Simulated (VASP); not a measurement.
# Ag in VASP: single point with LDA

Aim: the single point of Ag with LDA.

All numbers are computed with VASP 6.6.1; they aren't measurements. Logs are shortened: lines on timing, memory, paths and dates and some standing lists are left out, and cuts for length are marked.

## Step 1: The cell of the first run

The cell holds a slab with vacuum, 4 atoms: a = 2.862 Å, b = 2.862 Å, c = 28.659 Å, α = 90.00°, β = 90.00°, γ = 120.00°.

## Step 2: Single point, LDA

Input file INCAR:

```
PREC = Accurate
ENCUT = 400
EDIFF = 1E-6
ISMEAR = 1
SIGMA = 0.1
LREAL = F
LASPH = T
NELM = 120
ALGO = Normal
ISIF = 2
LWAVE = F
LCHARG = F
LDIPOL = T
IDIPOL = 3
DIPOL = 0.5 0.5 0.653
GGA = CA
NBANDS = 30
GGA_COMPAT = F
NELMDL = -8
```

Input file KPOINTS:

```
Automatic mesh
0
Gamma
  15 15 1
```

Input file POSCAR:

```
Ag
1.0
    2.8621935848      0.0000000000      0.0000000000
   -1.4310967924      2.4787323550      0.0000000000
    0.0000000000      0.0000000000     28.6587599178
Ag
4
Direct
    0.6666666667      0.3333333333      0.5323634990
    0.3333333333      0.6666666667      0.6133551305
    0.0000000000      1.0000000000      0.6929860685
    0.6666666667      0.3333333333      0.7724335239
```

Potentials or basis: VASP PAW LDA potentials, release 64 (Ag).

On the command line:

```console
$ cat potpaw_LDA.64/Ag/POTCAR > POTCAR
$ mpirun -np 1 vasp_std > vasp.out
```

OUTCAR:

```text
PREC = Accurate
   ENCUT = 400
   EDIFF = 1E-6
   ISMEAR = 1
   LREAL = F
   LASPH = T
   NELM = 120
   ISIF = 2
   GGA = CA
   NELMDL = -8

 ion  position               nearest neighbor table
   1  0.667  0.333  0.532-   2 2.85   2 2.85   2 2.85
   2  0.333  0.667  0.613-   3 2.82   3 2.82   3 2.82   1 2.85   1 2.85   1 2.85
   3  0.000  0.000  0.693-   4 2.81   4 2.81   4 2.81   2 2.82   2 2.82   2 2.82
   4  0.667  0.333  0.772-   3 2.81   3 2.81   3 2.81

  LATTYP: Found a hexagonal cell.
 ALAT       =     2.8621935848
 C/A-ratio  =    10.0128656811

  Lattice vectors:

 A1 = (   2.8621935848,   0.0000000000,   0.0000000000)
 A2 = (  -1.4310967924,   2.4787323550,   0.0000000000)
 A3 = (   0.0000000000,   0.0000000000,  28.6587599178)

Analysis of symmetry for initial positions (statically):
=====================================================================
 Subroutine PRICEL returns:
 Original cell was already a primitive cell.

 Routine SETGRP: Setting up the symmetry group for a
 hexagonal supercell.

 Subroutine GETGRP returns: Found  6 space group operations
 (whereof  6 operations were pure point group operations)
 out of a pool of 24 trial point group operations.

The static configuration has the point symmetry C_3v.

Analysis of symmetry for dynamics (positions and initial velocities):
=====================================================================
 Subroutine PRICEL returns:
 Original cell was already a primitive cell.

 Routine SETGRP: Setting up the symmetry group for a
 hexagonal supercell.

 Subroutine GETGRP returns: Found  6 space group operations
 (whereof  6 operations were pure point group operations)
 out of a pool of 24 trial point group operations.

The dynamic configuration has the point symmetry C_3v.

 Subroutine INISYM returns: Found  6 space group operations
 (whereof  6 operations are pure point group operations),
 and found     1 'primitive' translations

----------------------------------------------------------------------------------------

                                     Primitive cell

  volume of cell :     203.3228

  direct lattice vectors                    reciprocal lattice vectors
     2.862193585  0.000000000  0.000000000     0.349382378  0.201716010  0.000000000
    -1.431096792  2.478732355  0.000000000     0.000000000  0.403432020  0.000000000
     0.000000000  0.000000000 28.658759918     0.000000000  0.000000000  0.034893345

  length of vectors
     2.862193585  2.862193585 28.658759918     0.403432020  0.403432020  0.034893345

  position of ions in fractional coordinates (direct lattice)
[... 93 lines left out ...]
   PSTRESS=    0.0 pullay stress
   NELECT =      44.0000    total number of electrons
   NUPDOWN=      -1.0000    fix difference up-down
   EMIN   =  10.00;   EMAX   =-10.00  energy-range for DOS
   EFERMI =   0.00;   METHOD = LEGACY
   ISMEAR =     1;   SIGMA  =   0.10  broadening in eV -4-tet -1-fermi 0-gaus
   EFERMI_NEDOS =   21; number of points for ismear=-14 and -15
   IALGO  =     38    algorithm
   IMIX   =      4    mixing-type and parameters
     AMIX     =   0.40;   BMIX     =  1.00
     AMIX_MAG =   1.60;   BMIX_MAG =  1.00
  volume/ion in A,a.u.               =      50.83       343.02
  Fermi-wavevector in a.u.,A,eV,Ry     =   0.982872  1.857359 13.143741  0.966038
  Thomas-Fermi vector in A             =   2.113988
   LORBIT       =      0    0 simple, 1 ext, 2 COOP (PROOUT), +10 PAW based schemes
   GGA     = CA    functional components
   LHFCALC =     F    Hartree Fock is set to
   AEXX    =    0.0000 exact exchange contribution
   IVDW    =     0    specifies the selected vdW correction
   LEPSILON=     F    determine dielectric tensor
   LRPA    =     F    only Hartree local field effects (RPA)
 non-spin polarized calculation
 Methfessel and Paxton  Order N= 1 SIGMA  =   0.10
  energy-cutoff  :      400.00
  volume of cell :      203.32
 maximum number of plane-waves:      3753
 NGX is ok and might be reduce to    20

 dipolmoment           0.000000      0.000000      0.003326 electrons x Angstroem

 number of electron      43.9999992 magnetization

 dipolmoment           0.000000      0.000000     -0.000886 electrons x Angstroem

 Free energy of the ion-electron system (eV)
  ---------------------------------------------------
  ext. energy  EPLUGINS =         0.00000000
  ---------------------------------------------------
  free energy    TOTEN  =       -14.06747307 eV

  energy without entropy =      -14.06621659  energy(sigma->0) =      -14.06705424

 E-fermi :  -0.3809     XC(G=0):  -4.7668

 val. band max:       -0.5224783529   @ k =   0.4000   0.0667   0.0000
 cond. band min:      -0.3676800135   @ k =   0.2000   0.2000   0.0000
 fundamental gap:      0.1547983394
 Fermi energy:        -0.3809032819

 k-point     1 :       0.0000    0.0000    0.0000
  band No.  band energies     occupation
      1      -8.3012      2.00000
      2      -7.3140      2.00000
      3      -6.9562      2.00000
      4      -6.7474      2.00000
      5      -5.4573      2.00000
      6      -5.4573      2.00000
[... 781 lines left out ...]
     29       6.9900      0.00000
     30       7.8367      0.00000

 [... further k-points ...]

------------------------ aborting loop because EDIFF is reached ----------------------------------------

 vacuum level on the upper side and lower side of the slab       (xc-potential included)        -0.021         0.000

  FORCE on cell =-STRESS in cart. coord.  units (eV):
  Direction    XX          YY          ZZ          XY          YZ          ZX
  --------------------------------------------------------------------------------------
  -------------------------------------------------------------------------------------
  Total       -2.6960014     -2.6960014     -0.7690296      0.0000000     -0.0000000     -0.0000000
  in kB      -21.2444091    -21.2444091     -6.0599303      0.0000000     -0.0000000     -0.0000000
  external PRESSURE =     -16.1829162 kB  Pullay stress =       0.0000000 kB

 VOLUME and BASIS-vectors are now :
 -----------------------------------------------------------------------------
  energy-cutoff  :      400.00
  volume of cell :      203.32
      direct lattice vectors                 reciprocal lattice vectors
     2.862193585  0.000000000  0.000000000     0.349382378  0.201716010  0.000000000
    -1.431096792  2.478732355  0.000000000     0.000000000  0.403432020  0.000000000
     0.000000000  0.000000000 28.658759918     0.000000000  0.000000000  0.034893345

 POSITION                                       TOTAL-FORCE (eV/Angst)
 -----------------------------------------------------------------------------------
      1.43110      0.82624     15.25688         0.000000     -0.000000      0.207846
     -0.00000      1.65249     17.57800        -0.000000     -0.000000     -0.217174
      0.00000      0.00000     19.86012         0.000000     -0.000000      0.059698
      1.43110      0.82624     22.13699         0.000000      0.000000     -0.050370
 -----------------------------------------------------------------------------------
    total drift:                               -0.000000      0.000000      0.000007

  FREE ENERGIE OF THE ION-ELECTRON SYSTEM (eV)
  ---------------------------------------------------
  free  energy   TOTEN  =       -14.0674730710 eV

  energy  without entropy=      -14.0662165921  energy(sigma->0) =      -14.06705424

 vacuum level on the upper side and lower side of the slab         4.327         4.350
```

OSZICAR:

```text
N       E                     dE             d eps       ncg     rms          rms(c)
DAV:   1     0.234523168684E+03    0.23452E+03   -0.17620E+04  1660   0.101E+03
DAV:   2    -0.849082302313E+01   -0.24301E+03   -0.23123E+03  1856   0.246E+02
DAV:   3    -0.151378036235E+02   -0.66470E+01   -0.65072E+01  1836   0.434E+01
[... 17 lines left out ...]
DAV:  21    -0.140674584445E+02   -0.11522E-04   -0.45509E-07  1296   0.422E-03    0.599E-04
DAV:  22    -0.140674652370E+02   -0.67925E-05   -0.13328E-07  1298   0.108E-03    0.561E-04
DAV:  23    -0.140674709474E+02   -0.57104E-05   -0.14308E-07  1298   0.133E-03    0.302E-04
DAV:  24    -0.140674721794E+02   -0.12320E-05   -0.24969E-08  1194   0.483E-04    0.179E-04
DAV:  25    -0.140674730710E+02   -0.89162E-06   -0.15636E-08  1068   0.244E-04
   1 F= -.14067473E+02 E0= -.14067054E+02  d E =-.125648E-02
```

Run time: 2.5 min. Hardware: 1 thread of Intel Xeon 8481C, shared host; peak memory 0.25 GiB.

Results:

| Property | Result |
| --- | --- |
| Free energy | -14.0675 eV |
| Largest force | 0.217 eV/Å |
| Band gap on the k mesh | zero (bands 22 and 23 overlap by 6.50 eV) |

Forces on the atoms (eV/Å):
```
Ag   0.000  0.000  0.208
Ag   0.000  0.000 -0.217
Ag   0.000  0.000  0.060
Ag   0.000  0.000 -0.050
```

The gap in the log of VASP goes by the Fermi energy; the results here count the filled bands.